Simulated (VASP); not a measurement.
Here is a VASP 6.6.1 calculation.

The input INCAR:

```
ALGO     = Normal         # electronic algorithm
EDIFF    = 1E-6           # SCF threshold, eV
ENCUT    = 500            # plane-wave cutoff, eV
GGA      = PE             # functional
GGA_COMPAT= False        
ISIF     = 2              # what is computed and relaxed
ISMEAR   = 1              # smearing method
LASPH    = True           # aspherical terms in the spheres
LCHARG   = False          # write CHGCAR
LREAL    = False          # projectors in reciprocal space
LWAVE    = False          # write WAVECAR
NBANDS   = 16             # bands
NELM     = 120            # most SCF steps
PREC     = Accurate       # precision mode
SIGMA    = 0.01           # smearing width, eV
```

KPOINTS

```
k-points
0
Gamma
  4 4 4
```

POSCAR

```
GaAs
1.0
    3.3572779998      0.0000000000      0.0000000000
    0.0000000000      3.3572779998      0.0000000000
    0.0000000000      0.0000000000      3.3572779998
Ga As
1 1
Direct
    0.0000000000      0.0000000000      0.0000000000
    0.5000000000      0.5000000000      0.5000000000
```

Potentials or basis: VASP PAW PBE potentials, release 64 (Ga_d, As).

The run is started by

```sh
$ cat potpaw_PBE.64/Ga_d/POTCAR potpaw_PBE.64/As/POTCAR > POTCAR
$ mpirun -np 1 vasp_std > vasp.out
```

(1) Estimate the band gap on the k mesh.

(2) What does it give for the pressure?

## Answers

(1) zero (band 9 reaches 7.20 eV, above the bottom of band 10 at 3.65 eV).

(2) 0.3 GPa.

Caveat: the k points lie up to 0.47 Å⁻¹ apart.

Timing: the PBE single point behind this (2 atoms in its input) needed 3.3 s on one MPI rank of AMD EPYC 9R45 (Zen 5). The host was shared with other jobs, which can slow a run.
